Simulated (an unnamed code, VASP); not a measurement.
# Au in VASP and in the unnamed code

```
CELL_PARAMETERS angstrom
2.89029 0.00000 0.00000
-1.44515 2.50307 0.00000
0.00000 0.00000 36.59415
ATOMIC_POSITIONS crystal
Au 0.33333 0.66667 0.30059
Au 0.66667 0.33333 0.36706
Au 0.33333 0.66667 0.43353
Au 0.66667 0.33333 0.50000
Au 0.33333 0.66667 0.56647
Au 0.66667 0.33333 0.63294
Au 0.33333 0.66667 0.69941
```

Alike in both runs: task single point; functional r2SCAN; k mesh 12 × 12 × 1; occupations gaussian, width 0.1 eV; no spin polarisation.

```csv
,VASP,unnamed code
version,VASP 6.6.1,unnamed code
potentials or method,"VASP PAW PBE potentials, release 64 (Au)","scalar-relativistic, plane waves, PAW"
plane-wave cutoff (eV),520,500
valence electrons in the cell,77,133
```

```tsv
	VASP	unnamed code	unnamed code less VASP
gap on the k mesh at the Fermi level (eV)	none	none	-
rms of the force components (eV/Å)	0.049	0.047	-0.0020
```

VASP's potentials were made for PBE, not for r2SCAN. Atom by atom the forces differ by 0.004 eV/Å (rms over components). A gap of «none» marks a metal or a gap that the smearing closes. The functional is the same, so the differences come from potentials, cutoffs and numerics. VASP's potentials hold 77 valence electrons a cell and the unnamed code's 133, so a difference there can come from the potentials and not from the codes. The unnamed code's warnings: xc potential rough in thin density.

Spin-orbit coupling is off throughout.

Cost of the runs:

|  | VASP | unnamed code |
| --- | --- | --- |
| wall time | not given | 100 s |
| run on | 1 core | 2 threads |
| processor | Intel Xeon Platinum 8488C (Sapphire Rapids) | Arm Neoverse V1 |
| launch command | `mpirun -np 1 vasp_std > vasp.out` | `dft run input.yaml --threads 2 --pin off --max-ram 5120MiB --backend cpu --events-out ev --progress --plain --runs-dir out` |

Each run was timed once on a shared host, so it is rough. A time includes anything else that the run computed. The unnamed code was a development build. These times show the scale of the cost.
